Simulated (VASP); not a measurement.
A run of VASP 6.6.1 is set up as follows.

INCAR

```
SYSTEM = GaAuC2N2
ALGO = Fast ; EDIFF = 1E-6
EDIFFG = -0.04 ; ENCUT = 600
GGA = PE ; IBRION = 2
ISIF = 3 ; ISMEAR = 0
LASPH = .True. ; LCHARG = .False.
LREAL = .False. ; LWAVE = .False.
NELM = 60 ; NSW = 90
PREC = Accurate ; SIGMA = 0.1
```

Contents of KPOINTS:

```
k-points
0
Gamma
  6 6 6
  0 0 0
```

The input POSCAR:

```
GaAuC2N2
1.0
   -1.5894790016      2.6387826231      5.2167070677
    1.5894790016     -2.6387826231      5.2167070677
    1.5894790016      2.6387826231     -5.2167070677
Ga C Au N
1 2 1 2
Direct
    0.0000000000      0.0000000000      0.0000000000
    0.1998273863      0.1998273863      0.0000000000
    0.8001726137      0.8001726137      0.0000000000
    0.5000000000      0.5000000000      0.0000000000
    0.3118676867      0.3118676867      0.0000000000
    0.6881323133      0.6881323133      0.0000000000
```

Potentials or basis: VASP PAW PBE potentials, release 64 (Ga_d, C, Au, N).

Run with:

```bash
$ cat potpaw_PBE.64/Ga_d/POTCAR potpaw_PBE.64/C/POTCAR potpaw_PBE.64/Au/POTCAR potpaw_PBE.64/N/POTCAR > POTCAR
$ mpirun -np 1 vasp_std > vasp.out
```

Problem. Estimate the band gap on the k mesh.

Solution. Zero (bands 21 and 22 overlap by 0.92 eV).

Problem. Estimate the space group after relaxing (to 0.1 Å).

Solution. Immm (No. 71).

Problem. Estimate the relaxed cell.

Solution. a = 6.081 Å, b = 6.081 Å, c = 6.081 Å, α = 150.31°, β = 128.01°, γ = 61.02°.

Problem. What does it give for the relaxed volume?

Solution. 14.50 Å³/atom.

Final structure:
```
Ga C Au N
1.0
    -1.55813    2.66521    5.23896
     1.55813   -2.66521    5.23896
     1.55813    2.66521   -5.23896
Ga C Au N
1 2 1 2
Direct
  0.00000 0.00000 0.00000
  0.20080 0.20080 0.00000
  0.79920 0.79920 0.00000
  0.50000 0.50000 0.00000
  0.31261 0.31261 0.00000
  0.68739 0.68739 0.00000
```

Caveat: spin-orbit coupling is left out, which moves the levels of the heavy elements.

The PBE cell relaxation behind this (6 atoms in its input) took 44 min of wall time on one MPI rank of virtual AMD Turin. The host was shared, so the time is rough.
